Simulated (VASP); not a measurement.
# TiB2 in VASP: further runs

The runs below take TiB2 through single point, with LDA.

All numbers are computed with VASP 6.6.1; they aren't measurements. Logs are shortened: lines on timing, memory, paths and dates and some standing lists are left out, and cuts for length are marked.

## Step 1: The cell of the first run

The structure is hexagonal, space group P6/mmm (No. 191). The conventional cell has a = 3.059 Å, b = 3.059 Å, c = 3.260 Å, α = 90.00°, β = 90.00°, γ = 120.00°. Ti (site symmetry 6/mmm) has 12 B at 2.40 Å and 8 Ti at 3.06 to 3.26 Å within 3.3 Å. B (site symmetry -6m2) has 3 B at 1.77 Å within 2.3 Å.

## Step 2: Single point, LDA

Input file INCAR:

```
SYSTEM = TiB2
PREC = Accurate
ENCUT = 500
EDIFF = 1E-6
ISMEAR = 0
SIGMA = 0.02
LREAL = .False.
LASPH = .True.
NELM = 120
ALGO = Normal
ISIF = 2
LWAVE = .False.
LCHARG = .True.
LELF = .True.
LVHAR = .True.
NBANDS = 16
GGA_COMPAT = .False.
```

Input file KPOINTS:

```
Automatic mesh
0
Gamma
  15 15 12
  0 0 0
```

Input file POSCAR:

```
TiB2
1.0
    3.0591940299      0.0000000000      0.0000000000
   -1.5295970149      2.6493397449      0.0000000000
    0.0000000000      0.0000000000      3.2603664354
Ti B
1 2
Direct
    0.0000000000      0.0000000000      0.0000000000
    0.6666666667      0.3333333333      0.5000000000
    0.3333333333      0.6666666667      0.5000000000
```

Potentials or basis: VASP PAW LDA potentials, release 64 (Ti_sv, B).

Launch:

```sh
> cat potpaw_LDA.64/Ti_sv/POTCAR potpaw_LDA.64/B/POTCAR > POTCAR
> mpirun -np 1 vasp_std > vasp.out
```

OUTCAR:

```text
SYSTEM = TiB2
   PREC = Accurate
   ENCUT = 500
   EDIFF = 1E-6
   ISMEAR = 0
   LREAL = .False.
   LASPH = .True.
   NELM = 120
   ISIF = 2

 ion  position               nearest neighbor table
   1  0.000  0.000  0.000-   2 2.40   3 2.40   2 2.40   3 2.40   3 2.40   3 2.40   2 2.40   2 2.40
                             2 2.40   2 2.40   3 2.40   3 2.40
   2  0.667  0.333  0.500-   3 1.77   3 1.77   3 1.77   1 2.40   1 2.40   1 2.40   1 2.40   1 2.40
                             1 2.40
   3  0.333  0.667  0.500-   2 1.77   2 1.77   2 1.77   1 2.40   1 2.40   1 2.40   1 2.40   1 2.40
                             1 2.40

  LATTYP: Found a hexagonal cell.
 ALAT       =     3.0591940299
 C/A-ratio  =     1.0657599366

  Lattice vectors:

 A1 = (   3.0591940299,   0.0000000000,   0.0000000000)
 A2 = (  -1.5295970149,   2.6493397449,   0.0000000000)
 A3 = (   0.0000000000,   0.0000000000,   3.2603664354)

Analysis of symmetry for initial positions (statically):
=====================================================================
 Subroutine PRICEL returns:
 Original cell was already a primitive cell.

 Routine SETGRP: Setting up the symmetry group for a
 hexagonal supercell.

 Subroutine GETGRP returns: Found 24 space group operations
 (whereof 24 operations were pure point group operations)
 out of a pool of 24 trial point group operations.

The static configuration has the point symmetry D_6h.

Analysis of symmetry for dynamics (positions and initial velocities):
=====================================================================
 Subroutine PRICEL returns:
 Original cell was already a primitive cell.

 Routine SETGRP: Setting up the symmetry group for a
 hexagonal supercell.

 Subroutine GETGRP returns: Found 24 space group operations
 (whereof 24 operations were pure point group operations)
 out of a pool of 24 trial point group operations.

The dynamic configuration has the point symmetry D_6h.

 Subroutine INISYM returns: Found 24 space group operations
 (whereof 24 operations are pure point group operations),
 and found     1 'primitive' translations

----------------------------------------------------------------------------------------

                                     Primitive cell

  volume of cell :      26.4248

  direct lattice vectors                    reciprocal lattice vectors
     3.059194030  0.000000000  0.000000000     0.326883483  0.188726267  0.000000000
    -1.529597015  2.649339745  0.000000000     0.000000000  0.377452534  0.000000000
     0.000000000  0.000000000  3.260366435     0.000000000  0.000000000  0.306713991

  length of vectors
     3.059194030  3.059194030  3.260366435     0.377452534  0.377452534  0.306713991

  position of ions in fractional coordinates (direct lattice)
     0.000000000  0.000000000  0.000000000
     0.666666667  0.333333333  0.500000000
     0.333333333  0.666666667  0.500000000

  ion indices of the primitive-cell ions
   primitive index   ion index
                 1           1
                 2           2
                 3           3

----------------------------------------------------------------------------------------

 KPOINTS: Automatic mesh

Automatic generation of k-mesh.
 Grid dimensions read from file:
 generate k-points for:   15   15   12

 Generating k-lattice:

  Cartesian coordinates                     Fractional coordinates (reciprocal lattice)
     0.021792232  0.012581751  0.000000000     0.066666667 -0.000000000  0.000000000
     0.000000000  0.025163502  0.000000000     0.000000000  0.066666667  0.000000000
     0.000000000  0.000000000  0.025559499     0.000000000  0.000000000  0.083333333

  Length of vectors
     0.025163502  0.025163502  0.025559499

  Shift w.r.t. Gamma in fractional coordinates (k-lattice)
     0.000000000  0.000000000  0.000000000

 Subroutine IBZKPT returns following result:
 ===========================================

 Found    189 irreducible k-points:

 Following reciprocal coordinates:
            Coordinates               Weight
  0.000000  0.000000  0.000000      1.000000
  0.066667  0.000000  0.000000      6.000000
  0.133333  0.000000  0.000000      6.000000
  0.200000  0.000000  0.000000      6.000000
  0.266667  0.000000  0.000000      6.000000
  0.333333 -0.000000  0.000000      6.000000
[... 16 lines left out ...]
  0.333333  0.200000  0.000000     12.000000
  0.400000  0.200000  0.000000      6.000000
 [... further k-points ...]
   k-points           NKPTS =    189   k-points in BZ     NKDIM =    189   number of bands    NBANDS=     16
   number of dos      NEDOS =    301   number of ions     NIONS =      3
   total plane-waves  NPLWV =  13824
   dimension x,y,z NGX =    24 NGY =   24 NGZ =   24
   dimension x,y,z NGXF=    48 NGYF=   48 NGZF=   48
   ions per type =               1   2
   NGX,Y,Z   is equivalent  to a cutoff of  13.04, 13.04, 12.24 a.u.
   NGXF,Y,Z  is equivalent  to a cutoff of  26.08, 26.08, 24.48 a.u.
 SYSTEM =  TiB2
   PREC   = accura    normal or accurate (medium, high low for compatibility)
   ISTART =      0    job   : 0-new  1-cont  2-samecut
   ICHARG =      2    charge: 1-file 2-atom 10-const
   ISPIN  =      1    spin polarized calculation?
   LNONCOLLINEAR =      F non collinear calculations
   LSORBIT =      F    spin-orbit coupling
   LASPH  =      T    aspherical Exc in radial PAW
   ENCUT  =  500.0 eV  36.75 Ry    6.06 a.u.   5.58  5.58  5.94*2*pi/ulx,y,z
   NELM   =    120;   NELMIN=  2; NELMDL= -5     # of ELM steps
   EDIFF  = 0.1E-05   stopping-criterion for ELM
   LREAL  =      F    real-space projection
[... 7 lines left out ...]
   TEBEG  =    0.0;   TEEND  =   0.0 temperature during run
   PSTRESS=    0.0 pullay stress
   NELECT =      18.0000    total number of electrons
   NUPDOWN=      -1.0000    fix difference up-down
   EMIN   =  10.00;   EMAX   =-10.00  energy-range for DOS
   EFERMI =   0.00;   METHOD = LEGACY
   ISMEAR =     0;   SIGMA  =   0.02  broadening in eV -4-tet -1-fermi 0-gaus
   EFERMI_NEDOS =   21; number of points for ismear=-14 and -15
   IALGO  =     38    algorithm
   IMIX   =      4    mixing-type and parameters
     AMIX     =   0.40;   BMIX     =  1.00
     AMIX_MAG =   1.60;   BMIX_MAG =  1.00
  volume/ion in A,a.u.               =       8.81        59.44
  Fermi-wavevector in a.u.,A,eV,Ry     =   1.440440  2.722038 28.230302  2.074869
  Thomas-Fermi vector in A             =   2.559184
   LORBIT       =      0    0 simple, 1 ext, 2 COOP (PROOUT), +10 PAW based schemes
   GGA     = CA    functional components
   LHFCALC =     F    Hartree Fock is set to
   AEXX    =    0.0000 exact exchange contribution
   IVDW    =     0    specifies the selected vdW correction
   LEPSILON=     F    determine dielectric tensor
   LRPA    =     F    only Hartree local field effects (RPA)
 non-spin polarized calculation
 Gauss-broadening in eV      SIGMA  =   0.02
  energy-cutoff  :      500.00
  volume of cell :       26.42
 maximum number of plane-waves:       696
 NGX is ok and might be reduce to    24

 number of electron      18.0000002 magnetization

 Free energy of the ion-electron system (eV)
  ---------------------------------------------------
  ext. energy  EPLUGINS =         0.00000000
  ---------------------------------------------------
  free energy    TOTEN  =       -26.81515270 eV

  energy without entropy =      -26.81510354  energy(sigma->0) =      -26.81512812

 E-fermi :   9.6143     XC(G=0): -12.8111

 val. band max:        9.5941413636   @ k =   0.0667   0.0000   0.2500
 cond. band min:       9.6283053978   @ k =   0.0667   0.0667   0.3333
 fundamental gap:      0.0341640342
 Fermi energy:         9.6142747353

 k-point     1 :       0.0000    0.0000    0.0000
  band No.  band energies     occupation
      1     -46.7173      2.00000
      2     -23.4540      2.00000
      3     -23.1478      2.00000
      4     -23.1478      2.00000
      5      -3.5398      2.00000
      6       7.0697      2.00000
[... 8 lines left out ...]
     15      15.2680      0.00000
     16      16.4427      0.00000

 k-point     2 :       0.0667    0.0000    0.0000
  band No.  band energies     occupation
      1     -46.7151      2.00000
      2     -23.4513      2.00000
      3     -23.1646      2.00000
      4     -23.1517      2.00000
      5      -3.4566      2.00000
      6       6.8297      2.00000
[... 8 lines left out ...]
     15      15.7830      0.00000
     16      16.6987      0.00000

 k-point     3 :       0.1333    0.0000    0.0000
  band No.  band energies     occupation
      1     -46.7089      2.00000
      2     -23.4435      2.00000
      3     -23.2116      2.00000
      4     -23.1624      2.00000
      5      -3.2097      2.00000
      6       6.1782      2.00000
[... 8 lines left out ...]
     15      16.9183      0.00000
     16      17.4723      0.00000

 k-point     4 :       0.2000    0.0000    0.0000
  band No.  band energies     occupation
      1     -46.6998      2.00000
      2     -23.4320      2.00000
      3     -23.2802      2.00000
      4     -23.1782      2.00000
      5      -2.8077      2.00000
      6       5.2688      2.00000
[... 8 lines left out ...]
     15      17.2224      0.00000
     16      18.3406      0.00000

 k-point     5 :       0.2667    0.0000    0.0000
  band No.  band energies     occupation
      1     -46.6893      2.00000
      2     -23.4189      2.00000
      3     -23.3581      2.00000
      4     -23.1963      2.00000
      5      -2.2629      2.00000
      6       4.2325      2.00000
[... 8 lines left out ...]
     15      16.6458      0.00000
     16      18.5252      0.00000

 k-point     6 :       0.3333   -0.0000    0.0000
  band No.  band energies     occupation
      1     -46.6792      2.00000
      2     -23.4318      2.00000
      3     -23.4062      2.00000
      4     -23.2134      2.00000
      5      -1.5897      2.00000
      6       3.1533      2.00000
[... 8 lines left out ...]
     15      16.7800      0.00000
     16      18.3043      0.00000

 k-point     7 :       0.4000    0.0000    0.0000
  band No.  band energies     occupation
      1     -46.6713      2.00000
      2     -23.4888      2.00000
      3     -23.3964      2.00000
      4     -23.2268      2.00000
      5      -0.8034      2.00000
      6       2.0823      2.00000
[... 8 lines left out ...]
     15      16.8691      0.00000
     16      17.9375      0.00000

 k-point     8 :       0.4667    0.0000    0.0000
  band No.  band energies     occupation
      1     -46.6670      2.00000
      2     -23.5199      2.00000
      3     -23.3910      2.00000
      4     -23.2342      2.00000
      5       0.0787      2.00000
      6       1.0543      2.00000
[... 8 lines left out ...]
     15      16.9318      0.00000
     16      17.6153      0.00000

 k-point     9 :       0.0667    0.0667    0.0000
  band No.  band energies     occupation
      1     -46.7109      2.00000
      2     -23.4460      2.00000
      3     -23.1959      2.00000
      4     -23.1595      2.00000
      5      -3.2915      2.00000
      6       6.4142      2.00000
[... 8 lines left out ...]
     15      16.4058      0.00000
     16      17.2739      0.00000
[... 172 lines left out ...]
 k-point    19 :       0.3333    0.1333    0.0000
  band No.  band energies     occupation
      1     -46.6689      2.00000
      2     -23.4754      2.00000
      3     -23.3933      2.00000
      4     -23.2631      2.00000
      5      -0.5874      2.00000
      6       2.2389      2.00000
[... 8 lines left out ...]
     15      17.5197      0.00000
     16      18.5138      0.00000

 k-point    20 :       0.4000    0.1333    0.0000
  band No.  band energies     occupation
      1     -46.6650      2.00000
      2     -23.5000      2.00000
      3     -23.3884      2.00000
      4     -23.2736      2.00000
      5       0.2877      2.00000
      6       1.2389      2.00000
[... 8 lines left out ...]
     15      17.5674      0.00000
     16      18.4055      0.00000

 k-point    21 :       0.2000    0.2000    0.0000
  band No.  band energies     occupation
      1     -46.6768      2.00000
      2     -23.4153      2.00000
      3     -23.4032      2.00000
      4     -23.2528      2.00000
      5      -1.4376      2.00000
      6       3.6005      2.00000
[... 8 lines left out ...]
     15      17.8471      0.00000
     16      18.9974      0.00000

 k-point    22 :       0.2667    0.2000    0.0000
  band No.  band energies     occupation
      1     -46.6694      2.00000
      2     -23.4498      2.00000
      3     -23.3939      2.00000
      4     -23.2852      2.00000
      5      -0.7221      2.00000
      6       2.8411      2.00000
[... 8 lines left out ...]
     15      18.0023      0.00000
     16      19.1946      0.00000

 k-point    23 :       0.3333    0.2000    0.0000
  band No.  band energies     occupation
      1     -46.6643      2.00000
      2     -23.4714      2.00000
      3     -23.3876      2.00000
      4     -23.3090      2.00000
      5       0.0957      2.00000
      6       1.9356      2.00000
[... 8 lines left out ...]
     15      18.1418      0.00000
     16      19.2427      0.00000

 k-point    24 :       0.4000    0.2000    0.0000
  band No.  band energies     occupation
      1     -46.6625      2.00000
      2     -23.4787      2.00000
      3     -23.3854      2.00000
      4     -23.3177      2.00000
      5       0.9416      2.00000
      6       1.0484      2.00000
[... 8 lines left out ...]
     15      18.2156      0.00000
     16      19.2543      0.00000

 [... further k-points ...]

------------------------ aborting loop because EDIFF is reached ----------------------------------------

  FORCE on cell =-STRESS in cart. coord.  units (eV):
  Direction    XX          YY          ZZ          XY          YZ          ZX
  --------------------------------------------------------------------------------------
  -------------------------------------------------------------------------------------
  Total       -2.8841455     -2.8841455     -2.8365054     -0.0000000     -0.0000000      0.0000000
  in kB     -174.8705439   -174.8705438   -171.9820429     -0.0000000     -0.0000000      0.0000000
  external PRESSURE =    -173.9077102 kB  Pullay stress =       0.0000000 kB

 VOLUME and BASIS-vectors are now :
 -----------------------------------------------------------------------------
  energy-cutoff  :      500.00
  volume of cell :       26.42
      direct lattice vectors                 reciprocal lattice vectors
     3.059194030  0.000000000  0.000000000     0.326883483  0.188726267  0.000000000
    -1.529597015  2.649339745  0.000000000     0.000000000  0.377452534  0.000000000
     0.000000000  0.000000000  3.260366435     0.000000000  0.000000000  0.306713991

 POSITION                                       TOTAL-FORCE (eV/Angst)
 -----------------------------------------------------------------------------------
      0.00000      0.00000      0.00000         0.000000      0.000000      0.000000
      1.52960      0.88311      1.63018         0.000000     -0.000000      0.000000
     -0.00000      1.76623      1.63018        -0.000000      0.000000      0.000000
 -----------------------------------------------------------------------------------
    total drift:                               -0.000000      0.000000      0.000000

  FREE ENERGIE OF THE ION-ELECTRON SYSTEM (eV)
  ---------------------------------------------------
  free  energy   TOTEN  =       -26.8151526986 eV

  energy  without entropy=      -26.8151035376  energy(sigma->0) =      -26.81512812
```

It took 1.8 min on 1 thread of Intel Xeon 8481C, shared host; peak memory 0.18 GiB.

Results:

| Item | Value |
| --- | --- |
| Free energy | -26.8152 eV |
| Pressure | -17.4 GPa |
| Band gap on the k mesh | zero (bands 9 and 10 overlap by 0.53 eV) |

Caveat: the cell stands under tension.

## Step 3: Single point, LDA

This run uses another cell than the first one, of 8.55 Å³/atom.

Input file INCAR:

```
  PREC = Accurate
  ENCUT = 500
  EDIFF = 1E-6
  ISMEAR = 0
  SIGMA = 0.02
  LREAL = F
  LASPH = T
  NELM = 120
  ALGO = Normal
  ISIF = 2
  LWAVE = F
  LCHARG = F
  GGA = CA
  NBANDS = 16
  GGA_COMPAT = F
```

Input file KPOINTS:

```
Automatic mesh
0
Gamma
  15 15 12
```

Input file POSCAR:

```
TiB2
1.0
    3.0292000000      0.0000000000      0.0000000000
   -1.5146000000      2.6233641531      0.0000000000
    0.0000000000      0.0000000000      3.2284000000
Ti B
1 2
Direct
    0.0000000000      0.0000000000      0.0309750960
    0.6666666667      0.3333333333      0.5000000000
    0.3333333333      0.6666666667      0.5000000000
```

Potentials or basis: VASP PAW LDA potentials, release 64 (Ti_sv, B).

Launch:

```sh
> cat potpaw_LDA.64/Ti_sv/POTCAR potpaw_LDA.64/B/POTCAR > POTCAR
> mpirun -np 1 vasp_std > vasp.out
```

Run time: 55 s. Hardware: 1 thread of Intel Xeon 8481C, shared host; peak memory 0.19 GiB.

The run converged. Its results:

| Item | Value |
| --- | --- |
| Free energy | -26.8151 eV |
| Pressure | -9.5 GPa |
| Largest force | 1.359 eV/Å |
| Band gap on the k mesh | zero (bands 9 and 10 overlap by 0.63 eV) |

Forces in eV/Å, atoms in the order of the input:
```
Ti   0.000  0.000 -1.359
B    0.000  0.000  0.680
B    0.000  0.000  0.680
```

Stress tensor (GPa, compression positive):
```
 -9.12   0.00   0.00
  0.00  -9.12   0.00
  0.00   0.00 -10.17
```

Levels at points of the mesh, in eV from the Fermi level:
```tsv
k point	band 7	band 8	band 9	band 10	band 11	band 12
(0.00, 0.00, 0.00)	-2.66	-2.66	-1.59	1.79	1.79	3.65
(0.00, 0.00, 0.50)	-0.81	-0.81	-0.22	-0.22	0.64	0.64
```

Caveat: the cell stands under tension; forces of over 1 eV/Å act on the atoms, so gaps and moduli don't describe the material at rest.

The gap in the log of VASP goes by the Fermi energy; the results here count the filled bands.